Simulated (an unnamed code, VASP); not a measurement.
One calculation of TaC, two programs

The input INCAR:

```
  PREC = Accurate
  ENCUT = 600
  EDIFF = 1E-6
  ISMEAR = -1
  SIGMA = 0.0334
  LREAL = F
  LASPH = T
  NELM = 120
  ALGO = Normal
  ISIF = 2
  LWAVE = F
  LCHARG = F
  GGA = PE
  NBANDS = 14
  GGA_COMPAT = F
```

KPOINTS

```
Automatic mesh
0
Gamma
  7 7 7
```

The input POSCAR:

```
TaC
1.0
    0.0000000000      2.2029680000      2.2029680000
    2.2029680000      0.0000000000      2.2029680000
    2.2029680000      2.2029680000      0.0000000000
C Ta
1 1
Direct
    0.0000000000      0.0000000000      0.0000000000
    0.5000000000      0.5000000000      0.5000000000
```

Input for the unnamed code:

```yaml
crystal:
  lattice:
    - [0.0, 2.202968, 2.202968]
    - [2.202968, 0.0, 2.202968]
    - [2.202968, 2.202968, 0.0]
  atoms:
    - { symbol: C, position: [0.0, 0.0, 0.0] }
    - { symbol: Ta, position: [0.5, 0.5, 0.5] }
  symmetry: { tolerance: 0.0003 }
kpoints:
  mp_grid: { grid: [7, 7, 7], shift: [0, 0, 0] }
magnetization:
  spin_polarized: false
scf:
  occupations: { method: fermi_dirac, width: 0.0334 }
hamiltonian:
  pseudopotentials: { kind: paw }
  xc: pbe
basis:
  ecutwfc: 420
output:
  forces: true
  stress: true
  eigenvalues: true
```

Alike in both runs: task single point; functional PBE; k mesh 7 × 7 × 7; occupations fermi-dirac, width 0.0334 eV; no spin polarisation.

```csv
,VASP,unnamed code
version,VASP 6.6.1,unnamed code
potentials or method,"VASP PAW PBE potentials, release 64 (C, Ta_pv), cutoff 600 eV",PAW plane waves
valence electrons in the cell,15,17
```

```tsv
	VASP	unnamed code	unnamed code less VASP
gap on the k mesh at the Fermi level (eV)	none	none	-
pressure (GPa)	17.5	16.8	-0.75
```

A gap of «none» marks a metal or a gap that the smearing closes. With one functional, cell and mesh, what is left measures potentials, basis and numerics. VASP's potentials hold 15 valence electrons a cell and the unnamed code's 17, so a difference there can come from the potentials and not from the codes.

Neither program's run includes spin-orbit coupling.

Time and hardware:

- unnamed code: 0.26 s of wall time on 1 thread of an AMD EPYC 9R45 (Zen 5), started by `dft run input.yaml --threads 1 --pin off --max-ram 2560MiB --backend cpu --events-out ev --progress --plain --runs-dir out`.

Each time is that of a single run on a host shared with other jobs, which can slow it. A time includes anything else that the run computed. The unnamed code was a development build. These times show the scale of the cost.
